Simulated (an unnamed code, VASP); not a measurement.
## TaTi4 in VASP and in the unnamed code

```
Ti Ta
1.0
     2.93579    0.00000    0.00000
    -1.46789    2.54247    0.00000
     0.00000    0.00000   23.69549
Ti Ta
8 2
Cartesian
  0.0000 1.6950 1.1721
  1.4679 0.8475 3.5009
  1.4679 0.8475 8.3468
  0.0000 1.6950 20.1945
  1.4679 0.8475 22.5234
  1.4679 0.8475 13.0199
  0.0000 1.6950 10.6756
  0.0000 1.6950 15.3487
  0.0000 1.6950 5.9239
  1.4679 0.8475 17.7716
```

Alike in both runs: task single point; functional PBE; k mesh 6 × 6 × 1; occupations gaussian, width 0.1 eV; no spin polarisation.

|  | VASP | unnamed code |
| --- | --- | --- |
| version | VASP 6.6.1 | unnamed code |
| potentials or method | VASP PAW PBE potentials, release 64 (Ti_sv, Ta_pv) | scalar-relativistic, plane waves, PAW |
| plane-wave cutoff (eV) | 500 | 420 |
| valence electrons in the cell | 118 | 122 |

VASP gave:

```
gap on the k mesh at the Fermi level (eV)                     : none
pressure (GPa)                                                : -0.6
traceless stress, the component that is largest in VASP (GPa) : 0.34
rms of the force components (eV/Å)                            : 0.025
```

What did the unnamed code give for the same quantities?

gap on the k mesh at the Fermi level (eV): none; pressure (GPa): -0.4; traceless stress, the component that is largest in VASP (GPa): 0.35; rms of the force components (eV/Å): 0.025.

Atom by atom the forces differ by 0.002 eV/Å (rms over components). A gap of «none» marks a metal or a gap that the smearing closes. VASP's potentials hold 118 valence electrons a cell and the unnamed code's 122, so a difference there can come from the potentials and not from the codes.

The k mesh is coarse, so the values compare programs but aren't converged. Neither program's run includes spin-orbit coupling.

Run times:

- unnamed code: 6.7 s of wall time on 1 thread of an Intel Xeon at 2.7 GHz, started by `dft run input.yaml --threads 1 --pin off --max-ram 2560MiB --backend cpu --events-out ev --progress --plain --runs-dir out`.

Each run was timed once on a host shared with other jobs, which can slow it. A time includes anything else that the run computed. The unnamed code was a development build.
